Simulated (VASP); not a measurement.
# Ti (P6_3/mmc) in VASP: notebook

Runs on Ti. Level: r2SCAN. Tasks: single point.

Everything below comes from runs of VASP 6.6.1. Logs are shortened: lines on timing, memory, paths and dates and some standing lists are left out, and cuts for length are marked.

### Step 1. The cell of the first run

Symmetry: P6_3/mmc, No. 194, hexagonal system. The conventional cell has a = 2.936 Å, b = 2.936 Å, c = 4.642 Å, α = 90.00°, β = 90.00°, γ = 120.00°. Ti (site symmetry -6m2) has 12 Ti at 2.87 to 2.94 Å within 3.8 Å.

### Step 2. Single point, r2SCAN

Input file POSCAR:

```
Ti
1.0
    2.9358559451      0.0000000000      0.0000000000
   -1.4679279726      2.5425258303      0.0000000000
    0.0000000000      0.0000000000      4.6416239676
Ti
2
Direct
    0.3333333333      0.6666666667      0.2500000000
    0.6666666667      0.3333333333      0.7500000000
```

Input file INCAR.step1:

```
  PREC = Accurate
  ENCUT = 520
  ISMEAR = 1
  SIGMA = 0.1
  LREAL = F
  LASPH = T
  NELM = 100
  NBANDS = 19
  GGA = PE
  ALGO = Normal
  EDIFF = 1E-4
  LWAVE = T
  LCHARG = F
```

Input file INCAR.step2:

```
  PREC = Accurate
  ENCUT = 520
  EDIFF = 1E-6
  ISMEAR = 1
  SIGMA = 0.1
  LREAL = F
  LASPH = T
  NELM = 100
  ALGO = Normal
  ISIF = 2
  LWAVE = F
  LCHARG = T
  METAGGA = R2SCAN
  LMIXTAU = T
  LELF = T
  LVHAR = T
  NBANDS = 19
  ISTART = 1
```

Input file KPOINTS:

```
regular mesh
0
Gamma
  12 12 7
```

Potentials or basis: VASP PAW PBE potentials, release 64 (Ti_sv).

The run is started by

```bash
cat potpaw_PBE.64/Ti_sv/POTCAR > POTCAR
cp INCAR.step1 INCAR
mpirun -np 1 vasp_std > vasp.out
cp INCAR.step2 INCAR
mpirun -np 1 vasp_std > vasp.out
```

OUTCAR:

```text
PREC = Accurate
   ENCUT = 520
   EDIFF = 1E-6
   ISMEAR = 1
   LREAL = F
   LASPH = T
   NELM = 100
   ISIF = 2
   METAGGA = R2SCAN
   ISTART = 1

 ion  position               nearest neighbor table
   1  0.333  0.667  0.250-   2 2.87   2 2.87   2 2.87   2 2.87   2 2.87   2 2.87
   2  0.667  0.333  0.750-   1 2.87   1 2.87   1 2.87   1 2.87   1 2.87   1 2.87

  LATTYP: Found a hexagonal cell.
 ALAT       =     2.9358559451
 C/A-ratio  =     1.5810121663

  Lattice vectors:

 A1 = (   2.9358559451,   0.0000000000,   0.0000000000)
 A2 = (  -1.4679279726,   2.5425258303,   0.0000000000)
 A3 = (   0.0000000000,   0.0000000000,   4.6416239676)

Analysis of symmetry for initial positions (statically):
=====================================================================
 Subroutine PRICEL returns:
 Original cell was already a primitive cell.

 Routine SETGRP: Setting up the symmetry group for a
 hexagonal supercell.

 Subroutine GETGRP returns: Found 24 space group operations
 (whereof 12 operations were pure point group operations)
 out of a pool of 24 trial point group operations.

The static configuration has the point symmetry D_3d.
 The point group associated with its full space group is D_6h.

Analysis of symmetry for dynamics (positions and initial velocities):
=====================================================================
 Subroutine PRICEL returns:
 Original cell was already a primitive cell.

 Routine SETGRP: Setting up the symmetry group for a
 hexagonal supercell.

 Subroutine GETGRP returns: Found 24 space group operations
 (whereof 12 operations were pure point group operations)
 out of a pool of 24 trial point group operations.

The dynamic configuration has the point symmetry D_3d.
 The point group associated with its full space group is D_6h.

 Subroutine INISYM returns: Found 24 space group operations
 (whereof 12 operations are pure point group operations),
 and found     1 'primitive' translations

----------------------------------------------------------------------------------------

                                     Primitive cell

  volume of cell :      34.6474

  direct lattice vectors                    reciprocal lattice vectors
     2.935855945  0.000000000  0.000000000     0.340616167  0.196654836  0.000000000
    -1.467927973  2.542525830  0.000000000     0.000000000  0.393309672  0.000000000
     0.000000000  0.000000000  4.641623968     0.000000000  0.000000000  0.215441838

  length of vectors
     2.935855945  2.935855945  4.641623968     0.393309672  0.393309672  0.215441838

  position of ions in fractional coordinates (direct lattice)
     0.333333333  0.666666667  0.250000000
     0.666666667  0.333333333  0.750000000

  ion indices of the primitive-cell ions
   primitive index   ion index
                 1           1
                 2           2

----------------------------------------------------------------------------------------

 KPOINTS: regular mesh

Automatic generation of k-mesh.
 Grid dimensions read from file:
 generate k-points for:   12   12    7

 Generating k-lattice:

  Cartesian coordinates                     Fractional coordinates (reciprocal lattice)
     0.028384681  0.016387903  0.000000000     0.083333333  0.000000000  0.000000000
     0.000000000  0.032775806  0.000000000     0.000000000  0.083333333  0.000000000
     0.000000000  0.000000000  0.030777405     0.000000000  0.000000000  0.142857143

  Length of vectors
     0.032775806  0.032775806  0.030777405

  Shift w.r.t. Gamma in fractional coordinates (k-lattice)
     0.000000000  0.000000000  0.000000000

 Subroutine IBZKPT returns following result:
 ===========================================

 Found     76 irreducible k-points:

 Following reciprocal coordinates:
            Coordinates               Weight
  0.000000  0.000000  0.000000      1.000000
  0.083333  0.000000  0.000000      6.000000
  0.166667  0.000000  0.000000      6.000000
  0.250000  0.000000  0.000000      6.000000
  0.333333  0.000000  0.000000      6.000000
  0.416667  0.000000  0.000000      6.000000
[... 16 lines left out ...]
  0.250000  0.000000  0.142857     12.000000
  0.333333  0.000000  0.142857     12.000000
 [... further k-points ...]
   k-points           NKPTS =     76   k-points in BZ     NKDIM =     76   number of bands    NBANDS=     19
   number of dos      NEDOS =    301   number of ions     NIONS =      2
   total plane-waves  NPLWV =  20736
   dimension x,y,z NGX =    24 NGY =   24 NGZ =   36
   dimension x,y,z NGXF=    48 NGYF=   48 NGZF=   72
   ions per type =               2
   NGX,Y,Z   is equivalent  to a cutoff of  13.59, 13.59, 12.89 a.u.
   NGXF,Y,Z  is equivalent  to a cutoff of  27.18, 27.18, 25.79 a.u.
 SYSTEM =  unknown system
   PREC   = accura    normal or accurate (medium, high low for compatibility)
   ISTART =      1    job   : 0-new  1-cont  2-samecut
   ICHARG =      0    charge: 1-file 2-atom 10-const
   ISPIN  =      1    spin polarized calculation?
   LNONCOLLINEAR =      F non collinear calculations
   LSORBIT =      F    spin-orbit coupling
   LASPH  =      T    aspherical Exc in radial PAW
   ENCUT  =  520.0 eV  38.22 Ry    6.18 a.u.   5.46  5.46  8.63*2*pi/ulx,y,z
   NELM   =    100;   NELMIN=  2; NELMDL=  0     # of ELM steps
   EDIFF  = 0.1E-05   stopping-criterion for ELM
   LREAL  =      F    real-space projection
   EDIFFG = 0.1E-04   stopping-criterion for IOM
   NSW    =      0    number of steps for IOM
   IBRION =     -1    ionic relax: 0-MD 1-quasi-New 2-CG
   NFREE  =      0    steps in history (QN), initial steepest desc. (CG)
   ISIF   =      2    stress and relaxation
   ISYM   =      2    0-nonsym 1-usesym 2-fastsym
   POTIM  = 0.5000    time-step for ionic-motion
   TEBEG  =    0.0;   TEEND  =   0.0 temperature during run
   PSTRESS=    0.0 pullay stress
   NELECT =      24.0000    total number of electrons
   NUPDOWN=      -1.0000    fix difference up-down
   EMIN   =  10.00;   EMAX   =-10.00  energy-range for DOS
   EFERMI =   0.00;   METHOD = LEGACY
   ISMEAR =     1;   SIGMA  =   0.10  broadening in eV -4-tet -1-fermi 0-gaus
   EFERMI_NEDOS =   21; number of points for ismear=-14 and -15
   IALGO  =     38    algorithm
   IMIX   =      4    mixing-type and parameters
     AMIX     =   0.40;   BMIX     =  1.00
     AMIX_MAG =   1.60;   BMIX_MAG =  1.00
  volume/ion in A,a.u.               =      17.32       116.91
  Fermi-wavevector in a.u.,A,eV,Ry     =   1.448511  2.737289 28.547540  2.098185
  Thomas-Fermi vector in A             =   2.566344
   LORBIT       =      0    0 simple, 1 ext, 2 COOP (PROOUT), +10 PAW based schemes
   METAGGA = R2SCAN    functional components
   LHFCALC =     F    Hartree Fock is set to
   AEXX    =    0.0000 exact exchange contribution
   IVDW    =     0    specifies the selected vdW correction
   LEPSILON=     F    determine dielectric tensor
   LRPA    =     F    only Hartree local field effects (RPA)
 non-spin polarized calculation
 Methfessel and Paxton  Order N= 1 SIGMA  =   0.10
  energy-cutoff  :      520.00
  volume of cell :       34.65
 maximum number of plane-waves:       965
 NGX is ok and might be reduce to    24

 number of electron      24.0000002 magnetization

 Free energy of the ion-electron system (eV)
  ---------------------------------------------------
  ext. energy  EPLUGINS =         0.00000000
  ---------------------------------------------------
  free energy    TOTEN  =       -25.90119229 eV

  energy without entropy =      -25.90080942  energy(sigma->0) =      -25.90106467

 E-fermi :   8.4387     XC(G=0): -12.4096

 val. band max:        8.4362443887   @ k =   0.3333   0.1667   0.4286
 cond. band min:       8.4406076786   @ k =   0.1667   0.0000   0.0000
 fundamental gap:      0.0043632900
 Fermi energy:         8.4386683287

 k-point     1 :       0.0000    0.0000    0.0000
  band No.  band energies     occupation
      1     -50.8114      2.00000
      2     -50.6654      2.00000
      3     -26.3752      2.00000
      4     -25.7042      2.00000
      5     -25.7041      2.00000
      6     -25.6299      2.00000
[... 11 lines left out ...]
     18      10.2466     -0.00000
     19      11.8166      0.00000

 k-point     2 :       0.0833    0.0000    0.0000
  band No.  band energies     occupation
      1     -50.8041      2.00000
      2     -50.6626      2.00000
      3     -26.3591      2.00000
      4     -25.7367      2.00000
      5     -25.7150      2.00000
      6     -25.6366      2.00000
[... 11 lines left out ...]
     18      10.1320     -0.00000
     19      11.8778      0.00000

 k-point     3 :       0.1667    0.0000    0.0000
  band No.  band energies     occupation
      1     -50.7840      2.00000
      2     -50.6553      2.00000
      3     -26.3131      2.00000
      4     -25.8264      2.00000
      5     -25.7438      2.00000
      6     -25.7243      2.00000
[... 11 lines left out ...]
     18      10.3101     -0.00000
     19      12.0050      0.00000

 k-point     4 :       0.2500    0.0000    0.0000
  band No.  band energies     occupation
      1     -50.7552      2.00000
      2     -50.6466      2.00000
      3     -26.2440      2.00000
      4     -25.9505      2.00000
      5     -25.8437      2.00000
      6     -25.7815      2.00000
[... 407 lines left out ...]
     18      10.3943     -0.00000
     19      11.9781      0.00000

 k-point    23 :       0.2500    0.0000    0.1429
  band No.  band energies     occupation
      1     -50.7499      2.00000
      2     -50.6520      2.00000
      3     -26.2322      2.00000
      4     -25.9351      2.00000
      5     -25.8722      2.00000
      6     -25.7743      2.00000
[... 11 lines left out ...]
     18      10.7890      0.00000
     19      12.0698      0.00000

 k-point    24 :       0.3333    0.0000    0.1429
  band No.  band energies     occupation
      1     -50.7198      2.00000
      2     -50.6442      2.00000
      3     -26.1919      2.00000
      4     -26.0345      2.00000
      5     -25.9772      2.00000
      6     -25.8097      2.00000
[... 11 lines left out ...]
     18      11.3395      0.00000
     19      12.1347      0.00000

 [... further k-points ...]

------------------------ aborting loop because EDIFF is reached ----------------------------------------

  FORCE on cell =-STRESS in cart. coord.  units (eV):
  Direction    XX          YY          ZZ          XY          YZ          ZX
  --------------------------------------------------------------------------------------
  -------------------------------------------------------------------------------------
  Total        0.0624014      0.0624014      0.0392448     -0.0000000      0.0000000     -0.0000000
  in kB        2.8855896      2.8855896      1.8147758     -0.0000000      0.0000000     -0.0000000
  external PRESSURE =       2.5286517 kB  Pullay stress =       0.0000000 kB

 VOLUME and BASIS-vectors are now :
 -----------------------------------------------------------------------------
  energy-cutoff  :      520.00
  volume of cell :       34.65
      direct lattice vectors                 reciprocal lattice vectors
     2.935855945  0.000000000  0.000000000     0.340616167  0.196654836  0.000000000
    -1.467927973  2.542525830  0.000000000     0.000000000  0.393309672  0.000000000
     0.000000000  0.000000000  4.641623968     0.000000000  0.000000000  0.215441838

 POSITION                                       TOTAL-FORCE (eV/Angst)
 -----------------------------------------------------------------------------------
     -0.00000      1.69502      1.16041         0.000000     -0.000000      0.000000
      1.46793      0.84751      3.48122         0.000000      0.000000      0.000000
 -----------------------------------------------------------------------------------
    total drift:                                0.000000     -0.000000      0.000000

  FREE ENERGIE OF THE ION-ELECTRON SYSTEM (eV)
  ---------------------------------------------------
  free  energy   TOTEN  =       -25.9011922949 eV

  energy  without entropy=      -25.9008094176  energy(sigma->0) =      -25.90106467
```

Run time: 2.1 min. Hardware: 1 thread of Intel Xeon 8481C, shared host; peak memory 0.18 GiB.

Results:

- Free energy: -25.9012 eV
- Pressure: 0.3 GPa
- Band gap on the k mesh: zero (bands 12 and 13 overlap by 1.26 eV)

Stress tensor (GPa, compression positive):
```
0.29 0.00 0.00
0.00 0.29 0.00
0.00 0.00 0.18
```

Levels at points of the mesh, in eV from the Fermi level:
```
           k point  band 10  band 11  band 12  band 13  band 14  band 15
(0.00, 0.00, 0.00)    -2.88     0.57     0.85     0.85     0.97     1.39
(0.50, 0.00, 0.00)    -2.31    -1.96    -0.86     0.59     0.69     1.26
```

Caveat: the PAW data sets were made with another functional, which shifts forces and pressure a little.

### Step 3. Single point, r2SCAN

POSCAR is that of step 2.

Input file INCAR.step1:

```
ALGO = Normal
EDIFF = 1E-4
ENCUT = 520
GGA = PE
ISMEAR = 0
LASPH = T
LCHARG = F
LREAL = F
LWAVE = T
NBANDS = 19
NELM = 100
PREC = Accurate
SIGMA = 0.3
```

Input file INCAR.step2:

```
ALGO = Normal
EDIFF = 1E-7
ENCUT = 520
ISIF = 2
ISMEAR = 0
ISTART = 1
LASPH = T
LCHARG = T
LELF = T
LMIXTAU = T
LREAL = F
LVHAR = T
LWAVE = F
METAGGA = R2SCAN
NBANDS = 19
NELM = 100
PREC = Accurate
SIGMA = 0.3
```

Input file KPOINTS:

```
k-points
0
Gamma
  12 12 7
```

Potentials or basis: VASP PAW PBE potentials, release 64 (Ti_sv).

The run is started by

```bash
cat potpaw_PBE.64/Ti_sv/POTCAR > POTCAR
cp INCAR.step1 INCAR
mpirun -np 1 vasp_std > vasp.out
cp INCAR.step2 INCAR
mpirun -np 1 vasp_std > vasp.out
```

Wall time 87 s (1 thread of Intel Xeon 8481C, shared host); peak memory 0.18 GiB.

The run converged. Its results:

| Item | Value |
| --- | --- |
| Free energy | -25.9423 eV |
| Pressure | 0.4 GPa |
| Band gap on the k mesh | zero (bands 12 and 13 overlap by 1.26 eV) |

Levels at points of the mesh, in eV from the Fermi level:
```
           k point  band 8  band 9  band 10  band 11  band 12  band 13  band 14  band 15  band 16  band 17
(0.00, 0.00, 0.00)  -33.99   -6.60    -2.84     0.62     0.90     0.90     1.02     1.43     1.43     1.86
(0.50, 0.00, 0.00)  -34.06   -2.50    -2.26    -1.91    -0.82     0.64     0.74     1.31     3.58     3.81
```

Caveat: so wide a smearing shifts energies and pressures; the PAW data sets were made with another functional, which shifts forces and pressure a little.
